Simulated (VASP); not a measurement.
# Ir4Pt3 (P-3m1) in VASP: notebook

The runs below take Ir4Pt3 through single point, relaxation of shape and atoms at fixed volume, with PBE.

All numbers are computed with VASP 6.6.1; they aren't measurements. Logs are shortened: lines on timing, memory, paths and dates and some standing lists are left out, and cuts for length are marked.

## Step 1: The cell of the first run

The structure is trigonal, space group P-3m1 (No. 164). The conventional cell has a = 2.764 Å, b = 2.764 Å, c = 15.871 Å, α = 90.00°, β = 90.00°, γ = 120.00°. Within 3.6 Å of Ir (site symmetry 3m) lie 6 Pt at 2.75 to 2.82 Å and 6 Ir at 2.76 Å. Ir (site symmetry 3m) has 9 Ir at 2.66 to 2.76 Å and 3 Pt at 2.81 Å within 3.5 Å. Within 3.6 Å of Pt (site symmetry 3m) lie 6 Pt at 2.76 Å and 6 Ir at 2.81 to 2.82 Å. Pt (site symmetry -3m) has 6 Ir at 2.75 Å and 6 Pt at 2.76 Å within 3.6 Å.

The cell was generated, and may not be a known phase.

## Step 2: Single point, PBE

Contents of INCAR:

```
  PREC = Accurate
  ENCUT = 500
  EDIFF = 1E-6
  ISMEAR = 0
  SIGMA = 0.2
  LREAL = F
  LASPH = T
  NELM = 120
  ALGO = Normal
  ISIF = 2
  LWAVE = F
  LCHARG = F
  GGA = PE
  NBANDS = 42
  GGA_COMPAT = F
```

Contents of KPOINTS:

```
Automatic mesh
0
Gamma
  6 6 2
```

Contents of POSCAR:

```
Ir4Pt3
1.0
    2.7640276423      0.0000000000      0.0000000000
   -1.3820138211      2.3937181550      0.0000000000
    0.0000000000      0.0000000000     15.8708393500
Ir Pt
4 3
Direct
    0.3333333333      0.6666666667      0.3587534856
    0.6666666667      0.3333333333      0.6412465144
    0.6666666667      0.3333333333      0.9328850620
    0.3333333333      0.6666666667      0.0671149380
    0.0000000000      0.0000000000      0.2125298228
    0.0000000000      0.0000000000      0.7874701772
    0.0000000000      0.0000000000      0.5000000000
```

Potentials or basis: VASP PAW PBE potentials, release 64 (Ir, Pt).

Run with:

```console
cat potpaw_PBE.64/Ir/POTCAR potpaw_PBE.64/Pt/POTCAR > POTCAR
mpirun -np 1 vasp_std > vasp.out
```

OUTCAR:

```text
PREC = Accurate
   ENCUT = 500
   EDIFF = 1E-6
   ISMEAR = 0
   LREAL = F
   LASPH = T
   NELM = 120
   ISIF = 2
   GGA = PE

 ion  position               nearest neighbor table
   1  0.333  0.667  0.359-   7 2.75   7 2.75   7 2.75   5 2.82   5 2.82   5 2.82
   2  0.667  0.333  0.641-   7 2.75   7 2.75   7 2.75   6 2.82   6 2.82   6 2.82
   3  0.667  0.333  0.933-   4 2.66   4 2.66   4 2.66   6 2.81   6 2.81   6 2.81
   4  0.333  0.667  0.067-   3 2.66   3 2.66   3 2.66   5 2.81   5 2.81   5 2.81
   5  0.000  0.000  0.213-   4 2.81   4 2.81   4 2.81   1 2.82   1 2.82   1 2.82
   6  0.000  0.000  0.787-   3 2.81   3 2.81   3 2.81   2 2.82   2 2.82   2 2.82
   7  0.000  0.000  0.500-   1 2.75   2 2.75   1 2.75   2 2.75   2 2.75   1 2.75

  LATTYP: Found a hexagonal cell.
 ALAT       =     2.7640276423
 C/A-ratio  =     5.7419249747

  Lattice vectors:

 A1 = (   2.7640276423,   0.0000000000,   0.0000000000)
 A2 = (  -1.3820138211,   2.3937181550,   0.0000000000)
 A3 = (   0.0000000000,   0.0000000000,  15.8708393500)

Analysis of symmetry for initial positions (statically):
=====================================================================
 Subroutine PRICEL returns:
 Original cell was already a primitive cell.

 Routine SETGRP: Setting up the symmetry group for a
 hexagonal supercell.

 Subroutine GETGRP returns: Found 12 space group operations
 (whereof 12 operations were pure point group operations)
 out of a pool of 24 trial point group operations.

The static configuration has the point symmetry D_3d.

Analysis of symmetry for dynamics (positions and initial velocities):
=====================================================================
 Subroutine PRICEL returns:
 Original cell was already a primitive cell.

 Routine SETGRP: Setting up the symmetry group for a
 hexagonal supercell.

 Subroutine GETGRP returns: Found 12 space group operations
 (whereof 12 operations were pure point group operations)
 out of a pool of 24 trial point group operations.

The dynamic configuration has the point symmetry D_3d.

 Subroutine INISYM returns: Found 12 space group operations
 (whereof 12 operations are pure point group operations),
 and found     1 'primitive' translations

----------------------------------------------------------------------------------------

                                     Primitive cell

  volume of cell :     105.0063

  direct lattice vectors                    reciprocal lattice vectors
     2.764027642  0.000000000  0.000000000     0.361790883  0.208880063  0.000000000
    -1.382013821  2.393718155  0.000000000     0.000000000  0.417760127  0.000000000
     0.000000000  0.000000000 15.870839350     0.000000000  0.000000000  0.063008640

  length of vectors
     2.764027642  2.764027642 15.870839350     0.417760127  0.417760127  0.063008640

  position of ions in fractional coordinates (direct lattice)
     0.333333333  0.666666667  0.358753486
     0.666666667  0.333333333  0.641246514
     0.666666667  0.333333333  0.932885062
     0.333333333  0.666666667  0.067114938
     0.000000000  0.000000000  0.212529823
     0.000000000  0.000000000  0.787470177
     0.000000000  0.000000000  0.500000000

  ion indices of the primitive-cell ions
   primitive index   ion index
                 1           1
                 2           2
                 3           3
                 4           4
                 5           5
                 6           6
                 7           7

----------------------------------------------------------------------------------------

 KPOINTS: Automatic mesh

Automatic generation of k-mesh.
 Grid dimensions read from file:
 generate k-points for:    6    6    2

 Generating k-lattice:

  Cartesian coordinates                     Fractional coordinates (reciprocal lattice)
     0.060298480  0.034813344  0.000000000     0.166666667  0.000000000  0.000000000
     0.000000000  0.069626688  0.000000000     0.000000000  0.166666667  0.000000000
     0.000000000  0.000000000  0.031504320     0.000000000  0.000000000  0.500000000

  Length of vectors
     0.069626688  0.069626688  0.031504320

  Shift w.r.t. Gamma in fractional coordinates (k-lattice)
     0.000000000  0.000000000  0.000000000

 Subroutine IBZKPT returns following result:
 ===========================================

 Found     14 irreducible k-points:

 Following reciprocal coordinates:
            Coordinates               Weight
  0.000000  0.000000  0.000000      1.000000
  0.166667 -0.000000  0.000000      6.000000
  0.333333  0.000000  0.000000      6.000000
  0.500000 -0.000000  0.000000      3.000000
  0.166667  0.166667  0.000000      6.000000
  0.333333  0.166667  0.000000     12.000000
  0.333333  0.333333  0.000000      2.000000
  0.000000  0.000000  0.500000      1.000000
  0.166667 -0.000000  0.500000      6.000000
  0.333333  0.000000  0.500000      6.000000
  0.500000 -0.000000  0.500000      3.000000
  0.166667  0.166667  0.500000      6.000000
  0.333333  0.166667  0.500000     12.000000
  0.333333  0.333333  0.500000      2.000000
   k-points           NKPTS =     14   k-points in BZ     NKDIM =     14   number of bands    NBANDS=     42
   number of dos      NEDOS =    301   number of ions     NIONS =      7
   total plane-waves  NPLWV =  48000
   dimension x,y,z NGX =    20 NGY =   20 NGZ =  120
   dimension x,y,z NGXF=    40 NGYF=   40 NGZF=  240
   ions per type =               4   3
   NGX,Y,Z   is equivalent  to a cutoff of  12.03, 12.03, 12.57 a.u.
   NGXF,Y,Z  is equivalent  to a cutoff of  24.06, 24.06, 25.14 a.u.
 SYSTEM =  unknown system
   PREC   = accura    normal or accurate (medium, high low for compatibility)
   ISTART =      0    job   : 0-new  1-cont  2-samecut
   ICHARG =      2    charge: 1-file 2-atom 10-const
   ISPIN  =      1    spin polarized calculation?
   LNONCOLLINEAR =      F non collinear calculations
   LSORBIT =      F    spin-orbit coupling
   LASPH  =      T    aspherical Exc in radial PAW
   ENCUT  =  500.0 eV  36.75 Ry    6.06 a.u.   5.04  5.04 28.94*2*pi/ulx,y,z
   NELM   =    120;   NELMIN=  2; NELMDL= -5     # of ELM steps
   EDIFF  = 0.1E-05   stopping-criterion for ELM
   LREAL  =      F    real-space projection
   EDIFFG = 0.1E-04   stopping-criterion for IOM
   NSW    =      0    number of steps for IOM
   IBRION =     -1    ionic relax: 0-MD 1-quasi-New 2-CG
   NFREE  =      0    steps in history (QN), initial steepest desc. (CG)
   ISIF   =      2    stress and relaxation
   ISYM   =      2    0-nonsym 1-usesym 2-fastsym
   POTIM  = 0.5000    time-step for ionic-motion
   TEBEG  =    0.0;   TEEND  =   0.0 temperature during run
   PSTRESS=    0.0 pullay stress
   NELECT =      66.0000    total number of electrons
   NUPDOWN=      -1.0000    fix difference up-down
   EMIN   =  10.00;   EMAX   =-10.00  energy-range for DOS
   EFERMI =   0.00;   METHOD = LEGACY
   ISMEAR =     0;   SIGMA  =   0.20  broadening in eV -4-tet -1-fermi 0-gaus
   EFERMI_NEDOS =   21; number of points for ismear=-14 and -15
   IALGO  =     38    algorithm
   IMIX   =      4    mixing-type and parameters
     AMIX     =   0.40;   BMIX     =  1.00
     AMIX_MAG =   1.60;   BMIX_MAG =  1.00
  volume/ion in A,a.u.               =      15.00       101.23
  Fermi-wavevector in a.u.,A,eV,Ry     =   1.402333  2.650024 26.756358  1.966537
  Thomas-Fermi vector in A             =   2.525105
   LORBIT       =      0    0 simple, 1 ext, 2 COOP (PROOUT), +10 PAW based schemes
   GGA     = PE    functional components
   LHFCALC =     F    Hartree Fock is set to
   AEXX    =    0.0000 exact exchange contribution
   IVDW    =     0    specifies the selected vdW correction
   LEPSILON=     F    determine dielectric tensor
   LRPA    =     F    only Hartree local field effects (RPA)
 non-spin polarized calculation
 Gauss-broadening in eV      SIGMA  =   0.20
  energy-cutoff  :      500.00
  volume of cell :      105.01
 maximum number of plane-waves:      2706
   NGX = 11   NGY = 11   NGZ = 57

 number of electron      66.0000014 magnetization

 Free energy of the ion-electron system (eV)
  ---------------------------------------------------
  ext. energy  EPLUGINS =         0.00000000
  ---------------------------------------------------
  free energy    TOTEN  =       -53.10859903 eV

  energy without entropy =      -52.92240027  energy(sigma->0) =      -53.01549965

 E-fermi :  10.2828     XC(G=0): -13.5881

 val. band max:       10.2696011023   @ k =   0.5000  -0.0000   0.0000
 cond. band min:      10.2957373076   @ k =   0.1667   0.1667   0.5000
 fundamental gap:      0.0261362052
 Fermi energy:        10.2827821778

 k-point     1 :       0.0000    0.0000    0.0000
  band No.  band energies     occupation
      1      -0.1664      2.00000
      2       0.5253      2.00000
      3       0.7723      2.00000
      4       2.2061      2.00000
      5       2.3743      2.00000
      6       2.7524      2.00000
[... 34 lines left out ...]
     41      10.6757      0.00546
     42      10.6757      0.00546

 k-point     2 :       0.1667   -0.0000    0.0000
  band No.  band energies     occupation
      1       0.8054      2.00000
      2       1.4331      2.00000
      3       1.6632      2.00000
      4       3.0694      2.00000
      5       3.2481      2.00000
      6       3.5680      2.00000
[... 34 lines left out ...]
     41      12.7187      0.00000
     42      12.9310      0.00000

 k-point     3 :       0.3333    0.0000    0.0000
  band No.  band energies     occupation
      1       2.6953      2.00000
      2       2.8265      2.00000
      3       3.0971      2.00000
      4       3.4240      2.00000
      5       3.7009      2.00000
      6       3.8272      2.00000
[... 447 lines left out ...]
      4       3.9326      2.00000
      5       4.0996      2.00000
      6       4.2594      2.00000
[... 34 lines left out ...]
     41      15.4136      0.00000
     42      16.4187      0.00000

 k-point    14 :       0.3333    0.3333    0.5000
  band No.  band energies     occupation
      1       4.2841      2.00000
      2       4.2841      2.00000
      3       4.3528      2.00000
      4       4.5746      2.00000
      5       4.5746      2.00000
      6       4.6377      2.00000
[... 34 lines left out ...]
     41      15.6451      0.00000
     42      16.7619      0.00000

------------------------ aborting loop because EDIFF is reached ----------------------------------------

  FORCE on cell =-STRESS in cart. coord.  units (eV):
  Direction    XX          YY          ZZ          XY          YZ          ZX
  --------------------------------------------------------------------------------------
  -------------------------------------------------------------------------------------
  Total        0.3739976      0.3739976      0.3262875      0.0000000      0.0000000     -0.0000000
  in kB        5.7064245      5.7064245      4.9784683      0.0000000      0.0000000     -0.0000000
  external PRESSURE =       5.4637724 kB  Pullay stress =       0.0000000 kB

 VOLUME and BASIS-vectors are now :
 -----------------------------------------------------------------------------
  energy-cutoff  :      500.00
  volume of cell :      105.01
      direct lattice vectors                 reciprocal lattice vectors
     2.764027642  0.000000000  0.000000000     0.361790883  0.208880063  0.000000000
    -1.382013821  2.393718155  0.000000000     0.000000000  0.417760127  0.000000000
     0.000000000  0.000000000 15.870839350     0.000000000  0.000000000  0.063008640

 POSITION                                       TOTAL-FORCE (eV/Angst)
 -----------------------------------------------------------------------------------
     -0.00000      1.59581      5.69372        -0.000000     -0.000000      0.004782
      1.38201      0.79791     10.17712        -0.000000      0.000000     -0.004782
      1.38201      0.79791     14.80567        -0.000000      0.000000     -0.017611
     -0.00000      1.59581      1.06517         0.000000     -0.000000      0.017611
      0.00000      0.00000      3.37303        -0.000000      0.000000      0.009576
      0.00000      0.00000     12.49781         0.000000     -0.000000     -0.009576
      0.00000      0.00000      7.93542         0.000000      0.000000      0.000000
 -----------------------------------------------------------------------------------
    total drift:                               -0.000000      0.000000      0.000000

  FREE ENERGIE OF THE ION-ELECTRON SYSTEM (eV)
  ---------------------------------------------------
  free  energy   TOTEN  =       -53.1085990348 eV

  energy  without entropy=      -52.9224002715  energy(sigma->0) =      -53.01549965
```

It took 98 s on 1 thread of Intel Xeon 8481C, shared host; peak memory 0.24 GiB.

Results:

```
Free energy            : -53.1086 eV
Pressure               : 0.5 GPa
Largest force          : 0.018 eV/Å
Band gap on the k mesh : zero (bands 33 and 34 overlap by 2.16 eV)
```

Forces on the atoms (eV/Å):
```
Ir   0.000  0.000  0.005
Ir   0.000  0.000 -0.005
Ir   0.000  0.000 -0.018
Ir   0.000  0.000  0.018
Pt   0.000  0.000  0.010
Pt   0.000  0.000 -0.010
Pt   0.000  0.000  0.000
```

Caveat: the k points lie up to 0.44 Å⁻¹ apart, too coarse for converged energies and pressures of a metal; spin-orbit coupling is left out, which moves the levels of the heavy elements.

## Step 3: Relaxation of shape and atoms at fixed volume, PBE (16.52 Å³/atom)

This run uses another cell than the first one, of 16.52 Å³/atom.

Contents of INCAR:

```
PREC = Accurate
ENCUT = 500
EDIFF = 1E-7
ISMEAR = 0
SIGMA = 0.1
LREAL = False
LASPH = True
NELM = 120
ALGO = Normal
ISIF = 4
LWAVE = False
LCHARG = False
GGA = PE
IBRION = 2
NSW = 50
EDIFFG = -0.01
GGA_COMPAT = False
NELMIN = 4
```

Contents of KPOINTS:

```
Automatic mesh
0
Gamma
  12 12 2
```

Contents of POSCAR:

```
Ir4Pt3
1.0
    2.8591617487      0.0000000000      0.0000000000
   -1.4295808744      2.4761067079      0.0000000000
    0.0000000000      0.0000000000     16.3333883358
Ir Pt
4 3
Direct
    0.3333333333      0.6666666667      0.3595709019
    0.6666666667      0.3333333333      0.6404290981
    0.6666666667      0.3333333333      0.9330150085
    0.3333333333      0.6666666667      0.0669849915
    0.0000000000      0.0000000000      0.2128961823
    0.0000000000      0.0000000000      0.7871038177
    0.0000000000      0.0000000000      0.5000000000
```

Potentials or basis: VASP PAW PBE potentials, release 64 (Ir, Pt).

Run with:

```console
cat potpaw_PBE.64/Ir/POTCAR potpaw_PBE.64/Pt/POTCAR > POTCAR
mpirun -np 1 vasp_std > vasp.out
```

OUTCAR:

```text
PREC = Accurate
   ENCUT = 500
   EDIFF = 1E-7
   ISMEAR = 0
   LREAL = False
   LASPH = True
   NELM = 120
   ISIF = 4
   GGA = PE
   IBRION = 2
   NSW = 50
   EDIFFG = -0.01
   NELMIN = 4

 ion  position               nearest neighbor table
   1  0.333  0.667  0.360-   7 2.83   7 2.83   7 2.83   5 2.91   5 2.91   5 2.91
   2  0.667  0.333  0.640-   7 2.83   7 2.83   7 2.83   6 2.91   6 2.91   6 2.91
   3  0.667  0.333  0.933-   4 2.74   4 2.74   4 2.74   6 2.90   6 2.90   6 2.90
   4  0.333  0.667  0.067-   3 2.74   3 2.74   3 2.74   5 2.90   5 2.90   5 2.90
   5  0.000  0.000  0.213-   4 2.90   4 2.90   4 2.90   1 2.91   1 2.91   1 2.91
   6  0.000  0.000  0.787-   3 2.90   3 2.90   3 2.90   2 2.91   2 2.91   2 2.91
   7  0.000  0.000  0.500-   1 2.83   2 2.83   2 2.83   1 2.83   2 2.83   1 2.83

  LATTYP: Found a hexagonal cell.
 ALAT       =     2.8591617487
 C/A-ratio  =     5.7126492907

  Lattice vectors:
[... 402 lines left out ...]
  free energy    TOTEN  =       -52.22533773 eV

  energy without entropy =      -52.16912665  energy(sigma->0) =      -52.19723219

 E-fermi :   8.6892     XC(G=0): -13.0197

 val. band max:        8.6876081015   @ k =   0.5000   0.0000   0.0000
 cond. band min:       8.6970965462   @ k =   0.1667   0.1667   0.0000
 fundamental gap:      0.0094884447
 Fermi energy:         8.6892175772

 k-point     1 :       0.0000    0.0000    0.0000
  band No.  band energies     occupation
      1      -0.8002      2.00000
      2      -0.2206      2.00000
      3       0.1536      2.00000
      4       1.4994      2.00000
      5       1.5717      2.00000
      6       2.0506      2.00000
[... 997 lines left out ...]
     38       9.0738      0.00000
     39       9.2235      0.00000

 [... further k-points ...]

------------------------ aborting loop because EDIFF is reached ----------------------------------------

  FORCE on cell =-STRESS in cart. coord.  units (eV):
  Direction    XX          YY          ZZ          XY          YZ          ZX
  --------------------------------------------------------------------------------------
  -------------------------------------------------------------------------------------
  Total      -15.8792674    -15.8792674    -15.8995729      0.0000000     -0.0000000      0.0000000
  in kB     -220.0172217   -220.0172217   -220.2985670      0.0000000     -0.0000000      0.0000000
  external PRESSURE =    -220.1110034 kB  Pullay stress =       0.0000000 kB
[... 22 lines left out ...]
  FREE ENERGIE OF THE ION-ELECTRON SYSTEM (eV)
  ---------------------------------------------------
  free  energy   TOTEN  =       -52.2253377329 eV

  energy  without entropy=      -52.1691266462  energy(sigma->0) =      -52.19723219

 reached required accuracy - stopping structural energy minimisation
```

CONTCAR:

```text
Ir4Pt3
   1.00000000000000
     2.8574654585828267    0.0000000000208567    0.0000000000000000
    -1.4287327293233218    2.4746376775580372    0.0000000000000000
     0.0000000000000000    0.0000000000000000   16.3527862177786680
  Ir              Pt
     4     3
Direct
     0.3333333332999970    0.6666666667000030    0.3600915663353527
     0.6666666667000030    0.3333333332999970    0.6399084336646474
     0.6666666667000030    0.3333333332999970    0.9336474690133854
     0.3333333332999970    0.6666666667000030    0.0663525309866147
     0.0000000000000000    0.0000000000000000    0.2127694584684599
     0.0000000000000000    0.0000000000000000    0.7872305415315402
     1.0000000000000000    1.0000000000000000    0.5000000000000000

  0.00000000E+00  0.00000000E+00  0.00000000E+00
  0.00000000E+00  0.00000000E+00  0.00000000E+00
  0.00000000E+00  0.00000000E+00  0.00000000E+00
  0.00000000E+00  0.00000000E+00  0.00000000E+00
  0.00000000E+00  0.00000000E+00  0.00000000E+00
  0.00000000E+00  0.00000000E+00  0.00000000E+00
  0.00000000E+00  0.00000000E+00  0.00000000E+00
```

Wall time 26 min (1 thread of Oxide Virtual Turin-like, shared host); peak memory 0.3 GiB.

What came out:

* Free energy: -52.2253 eV
* Energy gained by relaxing: 0.3 meV/atom
* Ionic steps: 6
* Pressure after relaxing: -22.0 GPa
* Largest force after relaxing: 0.004 eV/Å
* Band gap on the k mesh: zero (bands 33 and 34 overlap by 2.00 eV)

Forces on the atoms (eV/Å):
```
Ir   0.000  0.000  0.004
Ir   0.000  0.000 -0.004
Ir   0.000  0.000 -0.002
Ir   0.000  0.000  0.002
Pt   0.000  0.000  0.002
Pt   0.000  0.000 -0.002
Pt   0.000  0.000  0.000
```

The path:
```
step  energy change (eV)  largest force (eV/Å)  pressure (GPa)  volume (Å³)
   1              0.0000                0.1525          -22.20       115.63
   2             -0.0017                0.0426          -22.09       115.63
   3             -0.0019                0.0333          -22.03       115.63
   4             -0.0021                0.0187          -22.02       115.63
   5             -0.0021                0.0121          -22.01       115.63
   6             -0.0022                0.0043          -22.01       115.63
```

Final structure:
```
Ir Pt
1.0
     2.85747    0.00000    0.00000
    -1.42873    2.47464    0.00000
     0.00000    0.00000   16.35279
Ir Pt
4 3
Cartesian
  0.0000 1.6498 5.8885
  1.4287 0.8249 10.4643
  1.4287 0.8249 15.2677
  0.0000 1.6498 1.0850
  0.0000 0.0000 3.4794
  0.0000 0.0000 12.8734
  1.4287 2.4746 8.1764
```

Caveat: the highest band is partly filled, so the run has too few bands; spin-orbit coupling is left out, which moves the levels of the heavy elements.

The gap in the log of VASP goes by the Fermi energy; the results here count the filled bands.